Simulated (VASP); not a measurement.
# PtS2 in VASP: single point with PBEsol+D3(BJ)

Aim: the single point of PtS2 with PBEsol+D3(BJ).

All numbers are computed with VASP 6.6.1; they aren't measurements. Logs are shortened: lines on timing, memory, paths and dates and some standing lists are left out, and cuts for length are marked.

**1. The cell of the first run**

The cell holds a slab with vacuum, 3 atoms: a = 3.450 Å, b = 3.450 Å, c = 24.300 Å, α = 90.00°, β = 90.00°, γ = 120.00°.

**2. Single point, PBEsol+D3(BJ)**

File INCAR:

```
SYSTEM = PtS2
PREC = Accurate
ENCUT = 400
EDIFF = 1E-6
ISMEAR = 0
SIGMA = 0.04
LREAL = .FALSE.
LASPH = .TRUE.
NELM = 120
ALGO = Normal
ISIF = 2
LWAVE = .FALSE.
LCHARG = .TRUE.
LDIPOL = .TRUE.
IDIPOL = 3
DIPOL = 0.5 0.5 0.634
GGA = PS
IVDW = 12
LELF = .TRUE.
LVHAR = .TRUE.
LVACPOTAV = .TRUE.
NBANDS = 18
GGA_COMPAT = .FALSE.
NELMDL = -8
```

File KPOINTS:

```
Automatic mesh
0
G
  12 12 1
  0 0 0
```

File POSCAR:

```
PtS2
1.0
    3.4500124353      0.0000000000      0.0000000000
   -1.7250062177      2.9877984124      0.0000000000
    0.0000000000      0.0000000000     24.3000000000
S Pt
2 1
Direct
    0.3333333333      0.6666666667      0.5817817148
    0.0000000000      0.0000000000      0.6859418197
    0.6666666667      0.3333333333      0.6337576444
```

Potentials or basis: VASP PAW PBE potentials, release 64 (S, Pt).

On the command line:

```
$ cat potpaw_PBE.64/S/POTCAR potpaw_PBE.64/Pt/POTCAR > POTCAR
$ mpirun -np 1 vasp_std > vasp.out
```

OUTCAR:

```text
SYSTEM = PtS2
   PREC = Accurate
   ENCUT = 400
   EDIFF = 1E-6
   ISMEAR = 0
   LREAL = .FALSE.
   LASPH = .TRUE.
   NELM = 120
   ISIF = 2
   GGA = PS
   IVDW = 12
   NELMDL = -8
 IVDW          = 12

 ion  position               nearest neighbor table
   1  0.333  0.667  0.582-   3 2.36   3 2.36   3 2.36
   2  0.000  0.000  0.686-   3 2.36   3 2.36   3 2.36
   3  0.667  0.333  0.634-   1 2.36   1 2.36   1 2.36   2 2.36   2 2.36   2 2.36

  LATTYP: Found a hexagonal cell.
 ALAT       =     3.4500124353
 C/A-ratio  =     7.0434528732

  Lattice vectors:

 A1 = (   3.4500124353,   0.0000000000,   0.0000000000)
 A2 = (  -1.7250062177,   2.9877984124,   0.0000000000)
 A3 = (   0.0000000000,   0.0000000000,  24.3000000000)

Analysis of symmetry for initial positions (statically):
=====================================================================
 Subroutine PRICEL returns:
 Original cell was already a primitive cell.

 Routine SETGRP: Setting up the symmetry group for a
 hexagonal supercell.

 Subroutine GETGRP returns: Found  6 space group operations
 (whereof  6 operations were pure point group operations)
 out of a pool of 24 trial point group operations.

The static configuration has the point symmetry C_3v.

Analysis of symmetry for dynamics (positions and initial velocities):
=====================================================================
 Subroutine PRICEL returns:
 Original cell was already a primitive cell.

 Routine SETGRP: Setting up the symmetry group for a
 hexagonal supercell.

 Subroutine GETGRP returns: Found  6 space group operations
 (whereof  6 operations were pure point group operations)
 out of a pool of 24 trial point group operations.

The dynamic configuration has the point symmetry C_3v.

 Subroutine INISYM returns: Found  6 space group operations
 (whereof  6 operations are pure point group operations),
 and found     1 'primitive' translations

----------------------------------------------------------------------------------------

                                     Primitive cell

  volume of cell :     250.4830

  direct lattice vectors                    reciprocal lattice vectors
     3.450012435  0.000000000  0.000000000     0.289854028  0.167347301  0.000000000
    -1.725006218  2.987798412  0.000000000     0.000000000  0.334694602  0.000000000
     0.000000000  0.000000000 24.300000000     0.000000000  0.000000000  0.041152263

[... 83 lines left out ...]
   IBRION =     -1    ionic relax: 0-MD 1-quasi-New 2-CG
   NFREE  =      0    steps in history (QN), initial steepest desc. (CG)
   ISIF   =      2    stress and relaxation
   ISYM   =      2    0-nonsym 1-usesym 2-fastsym
   POTIM  = 0.5000    time-step for ionic-motion
   TEBEG  =    0.0;   TEEND  =   0.0 temperature during run
   PSTRESS=    0.0 pullay stress
   NELECT =      22.0000    total number of electrons
   NUPDOWN=      -1.0000    fix difference up-down
   EMIN   =  10.00;   EMAX   =-10.00  energy-range for DOS
   EFERMI =   0.00;   METHOD = LEGACY
   ISMEAR =     0;   SIGMA  =   0.04  broadening in eV -4-tet -1-fermi 0-gaus
   EFERMI_NEDOS =   21; number of points for ismear=-14 and -15
   IALGO  =     38    algorithm
   IMIX   =      4    mixing-type and parameters
     AMIX     =   0.40;   BMIX     =  1.00
     AMIX_MAG =   1.60;   BMIX_MAG =  1.00
  volume/ion in A,a.u.               =      83.49       563.45
  Fermi-wavevector in a.u.,A,eV,Ry     =   0.727707  1.375166  7.205059  0.529557
  Thomas-Fermi vector in A             =   1.818997
   LORBIT       =      0    0 simple, 1 ext, 2 COOP (PROOUT), +10 PAW based schemes
   GGA     = PS    functional components
   LHFCALC =     F    Hartree Fock is set to
   AEXX    =    0.0000 exact exchange contribution
   IVDW    =    12    specifies the selected vdW correction
   LEPSILON=     F    determine dielectric tensor
   LRPA    =     F    only Hartree local field effects (RPA)
 non-spin polarized calculation
 Gauss-broadening in eV      SIGMA  =   0.04
  energy-cutoff  :      400.00
  volume of cell :      250.48
 maximum number of plane-waves:      4591
 NGX is ok and might be reduce to    24
   NGX = 11   NGY = 11   NGZ = 79

 dipolmoment           0.000000      0.000000     -0.000143 electrons x Angstroem

 number of electron      22.0000003 magnetization

 dipolmoment           0.000000      0.000000      0.000087 electrons x Angstroem

 Free energy of the ion-electron system (eV)
  ---------------------------------------------------
  ext. energy  EPLUGINS =         0.00000000
  ---------------------------------------------------
  free energy    TOTEN  =       -16.89494764 eV

  energy without entropy =      -16.89494764  energy(sigma->0) =      -16.89494764

 E-fermi :  -3.4535     XC(G=0):  -2.8262

 val. band max:       -3.6457160228   @ k =   0.0833   0.0833   0.0000
 cond. band min:      -1.8003168083   @ k =   0.2500   0.2500   0.0000
 fundamental gap:      1.8453992146
 Fermi energy:        -3.4535448983

 k-point     1 :       0.0000    0.0000    0.0000
  band No.  band energies     occupation
      1     -18.0222      2.00000
      2     -15.7231      2.00000
      3      -9.4109      2.00000
      4      -9.4109      2.00000
      5      -9.3428      2.00000
      6      -6.7256      2.00000
[... 376 lines left out ...]
      5      -9.1805      2.00000
      6      -7.3074      2.00000
[... 10 lines left out ...]
     17       5.9265      0.00000
     18       6.2480      0.00000

------------------------ aborting loop because EDIFF is reached ----------------------------------------

 Edisp (eV)   -0.63877

 E8    (eV) :    -0.4147

  FORCE on cell =-STRESS in cart. coord.  units (eV):
  Direction    XX          YY          ZZ          XY          YZ          ZX
  --------------------------------------------------------------------------------------
  -------------------------------------------------------------------------------------
  Total       1.18196     1.18196    -0.06798    -0.00000    -0.00000     0.00000
  in kB       7.56021     7.56021    -0.43480    -0.00000    -0.00000     0.00000
  external pressure =        4.90 kB  Pullay stress =        0.00 kB

 VOLUME and BASIS-vectors are now :
 -----------------------------------------------------------------------------
  energy-cutoff  :      400.00
  volume of cell :      250.48
      direct lattice vectors                 reciprocal lattice vectors
     3.450012435  0.000000000  0.000000000     0.289854028  0.167347301  0.000000000
    -1.725006218  2.987798412  0.000000000     0.000000000  0.334694602  0.000000000
     0.000000000  0.000000000 24.300000000     0.000000000  0.000000000  0.041152263

 POSITION                                       TOTAL-FORCE (eV/Angst)
 -----------------------------------------------------------------------------------
     -0.00000      1.99187     14.13730         0.000000      0.000000     -0.000372
      0.00000      0.00000     16.66839        -0.000000     -0.000000     -0.047355
      1.72501      0.99593     15.40031         0.000000      0.000000      0.047727
 -----------------------------------------------------------------------------------
    total drift:                                0.000000     -0.000000     -0.000569

  FREE ENERGIE OF THE ION-ELECTRON SYSTEM (eV)
  ---------------------------------------------------
  free  energy   TOTEN  =       -17.5337225780 eV

  energy  without entropy=      -17.5337225780  energy(sigma->0) =      -17.53372258

 vacuum level on the upper side and lower side of the slab         2.662         2.661
```

stdout:

```text
POSCAR found type information on POSCAR S Pt
 POSCAR found :  2 types and       3 ions
 scaLAPACK will be used
 -----------------------------------------------------------------------------
[... 23 lines left out ...]
|     Did not find any points to average over, which means that no vacuum     |
|     field-free region was found. Please increase the size of  your cell     |
|     in the dimension of the dipole correction to obtain accurate            |
|     workfunction values.                                                    |
|                                                                             |
 -----------------------------------------------------------------------------
```

Run time: 56 s. Hardware: 1 thread of Intel Xeon Platinum 8488C (Sapphire Rapids), shared host; peak memory 0.29 GiB.

What came out:

| Property | Result |
| --- | --- |
| Free energy | -17.5337 eV |
| Largest force | 0.048 eV/Å |
| Band gap on the k mesh | 1.85 eV (least direct gap 2.06 eV) |
| Dispersion energy per atom | -0.213 eV |

Forces in eV/Å, atoms in the order of the input:
```
S    0.000  0.000  0.000
S    0.000  0.000 -0.047
Pt   0.000  0.000  0.048
```

Caveat: the PAW data sets were made with another functional, which shifts forces and pressure a little; spin-orbit coupling is left out, which moves the levels of the heavy elements.
